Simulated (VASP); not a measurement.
# Ga3As2N (I-4m2) in VASP: further runs

Ga3As2N is run at these levels: PBE; tasks: single point, relaxation of cell and atoms.

All numbers are computed with VASP 6.6.1; they aren't measurements. Logs are shortened: lines on timing, memory, paths and dates and some standing lists are left out, and cuts for length are marked.

**1. The cell of the first run**

Symmetry: I-4m2, No. 119, tetragonal system. Conventional cell: a = 3.799 Å, b = 3.799 Å, c = 15.887 Å, α = 90.00°, β = 90.00°, γ = 90.00°. Ga (site symmetry 2mm) has 2 N at 2.13 Å and 2 As at 2.43 Å within 2.8 Å. Within 3.2 Å of Ga (site symmetry -4m2) lie 4 As at 2.42 Å. Within 3.2 Å of As (site symmetry 2mm) lie 4 Ga at 2.42 to 2.43 Å. N (site symmetry -4m2) has 4 Ga at 2.13 Å within 2.8 Å.

**2. Single point, PBE**

INCAR reads:

```
SYSTEM = Ga3As2N
PREC = Accurate
ENCUT = 520
EDIFF = 1E-7
ISMEAR = 0
SIGMA = 0.1
LREAL = .FALSE.
LASPH = .TRUE.
NELM = 60
ALGO = Normal
ISIF = 2
LWAVE = .FALSE.
LCHARG = .TRUE.
GGA = PE
LELF = .TRUE.
LVHAR = .TRUE.
NBANDS = 36
```

KPOINTS reads:

```
regular mesh
0
G
  6 6 6
  0 0 0
```

POSCAR reads:

```
Ga3As2N
1.0
   -1.8994237427      1.8994237427      7.9434159077
    1.8994237427     -1.8994237427      7.9434159077
    1.8994237427      1.8994237427     -7.9434159077
Ga As N
3 2 1
Direct
    0.8108203188      0.8108203188      0.0000000000
    0.1891796812      0.1891796812      0.0000000000
    0.5000000000      0.5000000000      0.0000000000
    0.0942719546      0.5942719546      0.5000000000
    0.4057280454      0.9057280454      0.5000000000
    0.7500000000      0.2500000000      0.5000000000
```

Potentials or basis: VASP PAW PBE potentials, release 64 (Ga_d, As, N).

Command:

```sh
$ cat potpaw_PBE.64/Ga_d/POTCAR potpaw_PBE.64/As/POTCAR potpaw_PBE.64/N/POTCAR > POTCAR
$ mpirun -np 1 vasp_std > vasp.out
```

OUTCAR:

```text
SYSTEM = Ga3As2N
   PREC = Accurate
   ENCUT = 520
   EDIFF = 1E-7
   ISMEAR = 0
   LREAL = .FALSE.
   LASPH = .TRUE.
   NELM = 60
   ISIF = 2
   GGA = PE

 ion  position               nearest neighbor table
   1  0.811  0.811  0.000-   6 2.13   6 2.13   5 2.43   5 2.43
   2  0.189  0.189  0.000-   6 2.13   6 2.13   4 2.43   4 2.43
   3  0.500  0.500  0.000-   4 2.42   5 2.42   4 2.42   5 2.42
   4  0.094  0.594  0.500-   3 2.42   3 2.42   2 2.43   2 2.43
   5  0.406  0.906  0.500-   3 2.42   3 2.42   1 2.43   1 2.43
   6  0.750  0.250  0.500-   1 2.13   2 2.13   1 2.13   2 2.13

  LATTYP: Found a body centered tetragonal cell.
 ALAT       =     3.7988474854
 C/A-ratio  =     4.1820135913

  Lattice vectors:

 A1 = (  -1.8994237427,   1.8994237427,   7.9434159077)
 A2 = (   1.8994237427,  -1.8994237427,   7.9434159077)
 A3 = (   1.8994237427,   1.8994237427,  -7.9434159077)

Analysis of symmetry for initial positions (statically):
=====================================================================
 Subroutine PRICEL returns:
 Original cell was already a primitive cell.

 Routine SETGRP: Setting up the symmetry group for a
 body centered tetragonal supercell.

 Subroutine GETGRP returns: Found  8 space group operations
 (whereof  8 operations were pure point group operations)
 out of a pool of 16 trial point group operations.

The static configuration has the point symmetry D_2d.

Analysis of symmetry for dynamics (positions and initial velocities):
=====================================================================
 Subroutine PRICEL returns:
 Original cell was already a primitive cell.

 Routine SETGRP: Setting up the symmetry group for a
 body centered tetragonal supercell.

 Subroutine GETGRP returns: Found  8 space group operations
 (whereof  8 operations were pure point group operations)
 out of a pool of 16 trial point group operations.

The dynamic configuration has the point symmetry D_2d.

 Subroutine INISYM returns: Found  8 space group operations
 (whereof  8 operations are pure point group operations),
 and found     1 'primitive' translations

----------------------------------------------------------------------------------------

                                     Primitive cell

  volume of cell :     114.6334

  direct lattice vectors                    reciprocal lattice vectors
    -1.899423743  1.899423743  7.943415908     0.000000000  0.263237733  0.062945212
     1.899423743 -1.899423743  7.943415908     0.263237733  0.000000000  0.062945212
     1.899423743  1.899423743 -7.943415908     0.263237733  0.263237733  0.000000000

  length of vectors
     8.385313196  8.385313196  8.385313196     0.270658833  0.270658833  0.372274372

  position of ions in fractional coordinates (direct lattice)
     0.810820319  0.810820319  0.000000000
     0.189179681  0.189179681  0.000000000
     0.500000000  0.500000000  0.000000000
     0.094271955  0.594271955  0.500000000
     0.405728045  0.905728045  0.500000000
     0.750000000  0.250000000  0.500000000

  ion indices of the primitive-cell ions
   primitive index   ion index
                 1           1
                 2           2
                 3           3
                 4           4
                 5           5
                 6           6

----------------------------------------------------------------------------------------

 KPOINTS: regular mesh

Automatic generation of k-mesh.
 Grid dimensions read from file:
 generate k-points for:    6    6    6

 Generating k-lattice:

  Cartesian coordinates                     Fractional coordinates (reciprocal lattice)
     0.000000000  0.043872955  0.010490869     0.166666667  0.000000000  0.000000000
     0.043872955  0.000000000  0.010490869     0.000000000  0.166666667  0.000000000
     0.043872955  0.043872955  0.000000000     0.000000000  0.000000000  0.166666667

  Length of vectors
     0.045109805  0.045109805  0.062045729

  Shift w.r.t. Gamma in fractional coordinates (k-lattice)
     0.000000000  0.000000000  0.000000000

[... 44 lines left out ...]

 number of electron      54.0000005 magnetization

 Free energy of the ion-electron system (eV)
  ---------------------------------------------------
  ext. energy  EPLUGINS =         0.00000000
  ---------------------------------------------------
  free energy    TOTEN  =       -27.16365332 eV

  energy without entropy =      -27.16250116  energy(sigma->0) =      -27.16307724

 E-fermi :   4.3954     XC(G=0): -10.0223

 val. band max:        4.3539223517   @ k =   0.0000   0.0000   0.0000
 cond. band min:       4.5739398648   @ k =  -0.3333   0.3333   0.3333
 fundamental gap:      0.2200175132
 Fermi energy:         4.3953699752

 k-point     1 :       0.0000    0.0000    0.0000
  band No.  band energies     occupation
      1     -11.1488      2.00000
      2     -10.5721      2.00000
      3     -10.5617      2.00000
      4     -10.5617      2.00000
      5     -10.5266      2.00000
      6     -10.4804      2.00000
[... 28 lines left out ...]
     35       9.3597      0.00000
     36      11.7242      0.00000

 k-point     2 :       0.1667    0.0000   -0.0000
  band No.  band energies     occupation
      1     -11.1283      2.00000
      2     -10.6003      2.00000
      3     -10.5595      2.00000
      4     -10.5530      2.00000
      5     -10.5212      2.00000
      6     -10.4878      2.00000
[... 28 lines left out ...]
     35       9.7933      0.00000
     36      10.8779      0.00000

 k-point     3 :       0.3333    0.0000   -0.0000
  band No.  band energies     occupation
      1     -11.0965      2.00000
      2     -10.6352      2.00000
      3     -10.5640      2.00000
      4     -10.5551      2.00000
      5     -10.5124      2.00000
      6     -10.4846      2.00000
[... 28 lines left out ...]
     35      10.5087      0.00000
     36      11.3116      0.00000
[... 742 lines left out ...]
 k-point    23 :      -0.3333   -0.3333    0.1667
  band No.  band energies     occupation
      1     -11.1084      2.00000
      2     -10.6030      2.00000
      3     -10.5938      2.00000
      4     -10.5215      2.00000
      5     -10.5170      2.00000
      6     -10.4996      2.00000
[... 28 lines left out ...]
     35      10.2944      0.00000
     36      10.6304      0.00000

 k-point    24 :      -0.1667   -0.3333    0.1667
  band No.  band energies     occupation
      1     -11.1282      2.00000
      2     -10.5989      2.00000
      3     -10.5593      2.00000
      4     -10.5525      2.00000
      5     -10.5215      2.00000
      6     -10.4895      2.00000
[... 28 lines left out ...]
     35       9.8272      0.00000
     36      10.8397      0.00000

 [... further k-points ...]

------------------------ aborting loop because EDIFF is reached ----------------------------------------

  FORCE on cell =-STRESS in cart. coord.  units (eV):
  Direction    XX          YY          ZZ          XY          YZ          ZX
  --------------------------------------------------------------------------------------
  -------------------------------------------------------------------------------------
  Total        0.1985365      0.1985365      0.1840788      0.0000000     -0.0000000      0.0000000
  in kB        2.7748529      2.7748529      2.5727841      0.0000000     -0.0000000      0.0000000
  external PRESSURE =       2.7074967 kB  Pullay stress =       0.0000000 kB

 VOLUME and BASIS-vectors are now :
 -----------------------------------------------------------------------------
  energy-cutoff  :      520.00
  volume of cell :      114.63
      direct lattice vectors                 reciprocal lattice vectors
    -1.899423743  1.899423743  7.943415908     0.000000000  0.263237733  0.062945212
     1.899423743 -1.899423743  7.943415908     0.263237733  0.000000000  0.062945212
     1.899423743  1.899423743 -7.943415908     0.263237733  0.263237733  0.000000000

 POSITION                                       TOTAL-FORCE (eV/Angst)
 -----------------------------------------------------------------------------------
      0.00000      0.00000     12.88137         0.000000     -0.000000     -0.000160
      0.00000      0.00000      3.00547         0.000000     -0.000000      0.000160
      0.00000      0.00000      7.94342         0.000000     -0.000000      0.000000
      1.89942      0.00000      1.49768        -0.000000      0.000000     -0.002488
      1.89942      0.00000      6.44573        -0.000000      0.000000      0.002488
     -0.00000      1.89942      3.97171         0.000000     -0.000000      0.000000
 -----------------------------------------------------------------------------------
    total drift:                                0.000002     -0.000002     -0.000000

  FREE ENERGIE OF THE ION-ELECTRON SYSTEM (eV)
  ---------------------------------------------------
  free  energy   TOTEN  =       -27.1636533154 eV

  energy  without entropy=      -27.1625011553  energy(sigma->0) =      -27.16307724
```

It took 4.8 min on 1 thread of Intel Xeon 6975P-C (Granite Rapids), shared host; peak memory 0.59 GiB.

Results:

```yaml
Free_energy: -27.1637 eV
Pressure: 0.3 GPa
Band_gap_on_the_k_mesh: zero (filled and empty bands touch)
```

Forces on the atoms (eV/Å):
```
Ga   0.000  0.000  0.000
Ga   0.000  0.000  0.000
Ga   0.000  0.000  0.000
As   0.000  0.000 -0.002
As   0.000  0.000  0.002
N    0.000  0.000  0.000
```

Levels at points of the mesh, in eV from the Fermi level:
```csv
k point,band 24,band 25,band 26,band 27,band 28,band 29,band 30,band 31
"(0.00, 0.00, 0.00)",-1.70,-0.66,-0.55,-0.04,-0.04,1.95,2.44,2.94
"(0.50, 0.00, 0.00)",-2.80,-1.41,-0.70,-0.58,0.53,2.50,3.09,3.92
"(0.50, 0.50, 0.00)",-3.54,-3.21,-2.84,-2.76,1.39,2.17,2.97,3.13
"(0.50, 0.50, 0.50)",-1.34,-1.34,-0.47,-0.47,1.31,1.66,2.72,2.74
```

Caveat: semilocal functionals underestimate gaps, and a narrow one can read as zero.

**3. Single point, PBE**

This run uses another cell than the first one, of 18.95 Å³/atom.

INCAR reads:

```
PREC     = Accurate       # precision mode
ENCUT    = 520            # plane-wave cutoff, eV
EDIFF    = 1E-7           # SCF threshold, eV
ISMEAR   = 0              # smearing method
SIGMA    = 0.1            # smearing width, eV
LREAL    = F              # projectors in reciprocal space
LASPH    = T              # aspherical terms in the spheres
NELM     = 60             # most SCF steps
ALGO     = Normal         # electronic algorithm
ISIF     = 2              # what is computed and relaxed
LWAVE    = F              # write WAVECAR
LCHARG   = T              # write CHGCAR
GGA      = PE             # functional
LELF     = T              # ELF
LVHAR    = T            
NBANDS   = 36             # bands
```

KPOINTS reads:

```
Automatic mesh
0
Gamma
  6 6 6
```

POSCAR reads:

```
Ga3As2N
1.0
   -1.8850394200      1.8850394200      7.9975449300
    1.8850394200     -1.8850394200      7.9975449300
    1.8850394200      1.8850394200     -7.9975449300
Ga As N
3 2 1
Direct
    0.8333333300      0.8333333300      0.0000000000
    0.1666666700      0.1666666700      0.0000000000
    0.5000000000      0.5000000000      0.0000000000
    0.0833333300      0.5833333300      0.5000000000
    0.4166666700      0.9166666700      0.5000000000
    0.7500000000      0.2500000000      0.5000000000
```

Potentials or basis: VASP PAW PBE potentials, release 64 (Ga_d, As, N).

Command:

```sh
$ cat potpaw_PBE.64/Ga_d/POTCAR potpaw_PBE.64/As/POTCAR potpaw_PBE.64/N/POTCAR > POTCAR
$ mpirun -np 1 vasp_std > vasp.out
```

Wall time 4.9 min (1 thread of Intel Xeon 6975P-C (Granite Rapids), shared host); peak memory 0.57 GiB.

It converged, with:

```
Free energy            : -25.7194 eV
Pressure               : 6.0 GPa
Largest force          : 3.833 eV/Å
Band gap on the k mesh : 0.57 eV
```

Forces in eV/Å, atoms in the order of the input:
```
Ga   0.000  0.000 -3.833
Ga   0.000  0.000  3.833
Ga   0.000  0.000  0.000
As   0.000  0.000  0.406
As   0.000  0.000 -0.406
N    0.000  0.000  0.000
```

Stress tensor (GPa, compression positive):
```
6.61 0.00 0.00
0.00 6.61 0.00
0.00 0.00 4.84
```

Levels at points of the mesh, in eV from the valence-band top:
```tsv
k point	band 25	band 26	band 27	band 28	band 29	band 30
(0.00, 0.00, 0.00)	-0.07	0.00	0.00	0.57	2.01	2.12
(0.50, 0.00, 0.00)	-1.04	-0.99	-0.93	1.36	2.94	3.33
(0.50, 0.50, 0.00)	-2.84	-2.32	-2.20	1.55	2.26	3.02
(0.50, 0.50, 0.50)	-0.91	-0.81	-0.81	1.65	2.11	2.94
```

Caveat: the cell stands under pressure; semilocal functionals underestimate gaps, and a narrow one can read as zero; forces of over 1 eV/Å act on the atoms, so gaps and moduli don't describe the material at rest.

**4. Relaxation of cell and atoms, PBE**

This run uses another cell than the first one, of 18.95 Å³/atom.

INCAR reads:

```
PREC = Accurate
ENCUT = 600
EDIFF = 1E-6
ISMEAR = 0
SIGMA = 0.1
LREAL = False
LASPH = True
NELM = 100
ALGO = Normal
ISIF = 3
LWAVE = False
LCHARG = False
GGA = PE
IBRION = 2
NSW = 90
EDIFFG = -0.04
```

KPOINTS reads:

```
regular mesh
0
Gamma
  6 6 6
```

POSCAR is that of step 3.

Command:

```sh
$ cat potpaw_PBE.64/Ga_d/POTCAR potpaw_PBE.64/As/POTCAR potpaw_PBE.64/N/POTCAR > POTCAR
$ mpirun -np 1 vasp_std > vasp.out
```

Wall time 29 min (1 thread of Intel Xeon 6975P-C (Granite Rapids), shared host); peak memory 0.83 GiB.

Results (log left out):

```yaml
Free_energy: -27.1640 eV
Relaxed_volume: 19.12 Å³/atom
Relaxed_cell: a = 8.410 Å, b = 8.410 Å, c = 8.410 Å, α = 153.93°, β = 153.93°, γ = 37.20°
Space_group_after_relaxing_to_0.1_Å: I-4m2 (No. 119)
Energy_gained_by_relaxing: 240.6 meV/atom
Ionic_steps: 7
Pressure_after_relaxing: 0.1 GPa
Largest_force_after_relaxing: 0.030 eV/Å
Band_gap_on_the_k_mesh: zero (filled and empty bands touch)
```

Forces in eV/Å, atoms in the order of the input:
```
Ga   0.000  0.000  0.030
Ga   0.000  0.000 -0.030
Ga   0.000  0.000  0.000
As   0.000  0.000 -0.013
As   0.000  0.000  0.013
N    0.000  0.000  0.000
```

Stress tensor (GPa, compression positive):
```
 0.27  0.00  0.00
 0.00  0.27  0.00
 0.00  0.00 -0.12
```

The path:
| step | energy change (eV) | largest force (eV/Å) | pressure (GPa) | volume (Å³) |
| --- | --- | --- | --- | --- |
| 1 | 0.0000 | 3.8333 | 5.95 | 113.67 |
| 2 | -0.9187 | 1.0652 | -4.35 | 125.64 |
| 3 | -0.9208 | 1.0825 | -4.63 | 126.19 |
| 4 | -1.3093 | 0.9336 | -1.76 | 118.68 |
| 5 | -1.3964 | 0.7833 | 1.23 | 113.46 |
| 6 | -1.4435 | 0.0323 | 0.21 | 114.69 |
| 7 | -1.4435 | 0.0297 | 0.14 | 114.71 |

Final structure:
```
Ga As N
1.0
    -1.89686    1.89686    7.97038
     1.89686   -1.89686    7.97038
     1.89686    1.89686   -7.97038
Ga As N
3 2 1
Direct
  0.81073 0.81073 0.00000
  0.18927 0.18927 0.00000
  0.50000 0.50000 0.00000
  0.09434 0.59434 0.50000
  0.40566 0.90566 0.50000
  0.75000 0.25000 0.50000
```

Levels at points of the mesh, in eV from the Fermi level:
| k point | band 23 | band 24 | band 25 | band 26 | band 27 | band 28 | band 29 | band 30 | band 31 | band 32 |
| --- | --- | --- | --- | --- | --- | --- | --- | --- | --- | --- |
| (0.00, 0.00, 0.00) | -1.69 | -1.69 | -0.70 | -0.58 | -0.04 | -0.04 | 1.96 | 2.45 | 2.94 | 3.26 |
| (0.50, 0.00, 0.00) | -2.97 | -2.83 | -1.44 | -0.68 | -0.56 | 0.51 | 2.48 | 3.07 | 3.92 | 5.02 |
| (0.50, 0.50, 0.00) | -3.59 | -3.56 | -3.24 | -2.86 | -2.78 | 1.37 | 2.14 | 2.93 | 3.09 | 3.68 |
| (0.50, 0.50, 0.50) | -2.36 | -1.33 | -1.33 | -0.46 | -0.46 | 1.28 | 1.66 | 2.71 | 2.73 | 3.43 |

Caveat: semilocal functionals underestimate gaps, and a narrow one can read as zero.

**5. Single point, PBE**

INCAR reads:

```
PREC     = Accurate       # precision mode
ENCUT    = 520            # plane-wave cutoff, eV
EDIFF    = 1E-6           # SCF threshold, eV
ISMEAR   = 0              # smearing method
SIGMA    = 0.1            # smearing width, eV
LREAL    = False          # projectors in reciprocal space
LASPH    = True           # aspherical terms in the spheres
NELM     = 60             # most SCF steps
ALGO     = Normal         # electronic algorithm
ISIF     = 2              # what is computed and relaxed
LWAVE    = False          # write WAVECAR
LCHARG   = False          # write CHGCAR
GGA      = PE             # functional
NBANDS   = 36             # bands
```

KPOINTS reads:

```
Automatic mesh
0
Gamma
  14 14 14
```

POSCAR reads:

```
Ga3As2N
1.0
   -1.8974023800      1.8974023800      7.9627106395
    1.8974023800     -1.8974023800      7.9627106395
    1.8974023800      1.8974023800     -7.9627106395
Ga As N
3 2 1
Direct
    0.8108275805      0.8108275805      0.0000000000
    0.1891724195      0.1891724195      0.0000000000
    0.5000000000      0.5000000000      0.0000000000
    0.0942443495      0.5942443495      0.5000000000
    0.4057556505      0.9057556505      0.5000000000
    0.7500000000      0.2500000000      0.5000000000
```

Command:

```sh
$ cat potpaw_PBE.64/Ga_d/POTCAR potpaw_PBE.64/As/POTCAR potpaw_PBE.64/N/POTCAR > POTCAR
$ mpirun -np 1 vasp_std > vasp.out
```

It took 2.2 h on 1 thread of Intel Xeon 8259CL, shared host; peak memory 1.2 GiB.

It converged, with:

```yaml
Free_energy: -27.1883 eV
Pressure: 0.3 GPa
Band_gap_on_the_k_mesh: zero (bands 27 and 28 overlap by 0.02 eV)
```

Levels at points of the mesh, in eV from the Fermi level:
| k point | band 23 | band 24 | band 25 | band 26 | band 27 | band 28 | band 29 | band 30 | band 31 | band 32 |
| --- | --- | --- | --- | --- | --- | --- | --- | --- | --- | --- |
| (0.00, 0.00, 0.00) | -1.71 | -1.71 | -0.69 | -0.58 | -0.05 | -0.05 | 1.95 | 2.44 | 2.92 | 3.25 |
| (0.50, 0.00, 0.00) | -2.96 | -2.83 | -1.44 | -0.70 | -0.58 | 0.51 | 2.48 | 3.07 | 3.91 | 5.02 |
| (0.50, 0.50, 0.00) | -3.60 | -3.57 | -3.24 | -2.87 | -2.79 | 1.36 | 2.14 | 2.94 | 3.09 | 3.68 |
| (0.50, 0.50, 0.50) | -2.36 | -1.34 | -1.34 | -0.48 | -0.48 | 1.28 | 1.66 | 2.70 | 2.72 | 3.42 |

Caveat: semilocal functionals underestimate gaps, and a narrow one can read as zero.

**6. The runs side by side**

```csv
task,cell,k mesh,cutoff (eV),gap on the mesh (eV),pressure (GPa),largest force (eV/Å)
single point,"a = 8.385 Å, angles 153.8, 153.8, 37.4°, 6 atoms, atomic positions A",6 × 6 × 6,520,none,0.3,-
single point,"a = 8.430 Å, angles 154.2, 154.2, 36.9°, 6 atoms, atomic positions B",6 × 6 × 6,520,0.57,6.0,3.83
relaxation of cell and atoms,"relaxed from a = 8.430 Å, angles 154.2, 154.2, 36.9°, 6 atoms, atomic positions B",6 × 6 × 6,600,none,0.1,0.03
single point,"a = 8.403 Å, angles 153.9, 153.9, 37.2°, 6 atoms, atomic positions A",14 × 14 × 14,520,none,0.3,-
```

Alike in all rows: level PBE; potentials or basis VASP PAW PBE potentials, release 64 (Ga_d, As, N); no spin polarisation; smearing gaussian 0.1 eV.

Caveats: semilocal functionals underestimate gaps, and a narrow one can read as zero; the cell stands under pressure (at least some runs); forces of over 1 eV/Å act on the atoms, so gaps and moduli don't describe the material at rest (at least some runs).

Absolute energies hang on the potentials; compare differences alone.

The gap in the log of VASP goes by the Fermi energy; the results here count the filled bands.